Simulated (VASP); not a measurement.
A run of VASP 6.6.1 is set up as follows.

Contents of INCAR:

```
SYSTEM = CsCl
ALGO = Normal ; EDIFF = 1E-6
ENCUT = 500 ; GGA = PS
GGA_COMPAT = .FALSE. ; ISIF = 2
ISMEAR = 0 ; LASPH = .TRUE.
LCHARG = .FALSE. ; LREAL = .FALSE.
LWAVE = .FALSE. ; NBANDS = 15
NELM = 120 ; PREC = Accurate
SIGMA = 0.05
```

Contents of KPOINTS:

```
k-points
0
G
  6 6 6
  0 0 0
```

The input POSCAR:

```
CsCl
1.0
    0.0000000000      3.2292000000      3.5100000000
    3.2292000000      0.0000000000      3.5100000000
    3.2292000000      3.2292000000      0.0000000000
Cs Cl
1 1
Direct
    0.0000000000      0.0000000000      0.0000000000
    0.5000000000      0.5000000000      0.5000000000
```

Potentials or basis: VASP PAW PBE potentials, release 64 (Cs_sv, Cl).

Command:

```console
$ cat potpaw_PBE.64/Cs_sv/POTCAR potpaw_PBE.64/Cl/POTCAR > POTCAR
$ mpirun -np 1 vasp_std > vasp.out
```

(1) Predict the band gap on the k mesh.

(2) Estimate the pressure.

Results:

(1) 4.87 eV, indirect (least direct gap 4.89 eV).

(2) 2.8 GPa.

Caveat: the cell differs from its parent crystal (strain -0.080 along x and y, +0.000 along z); the PAW data sets were made with another functional, which shifts forces and pressure a little; spin-orbit coupling is left out, which moves the levels of the heavy elements.

Cost: the PBEsol single point behind this (2 atoms in its input) took 58 s of wall time on one MPI rank of Intel Xeon 8259CL. The host was shared, so the time is rough.
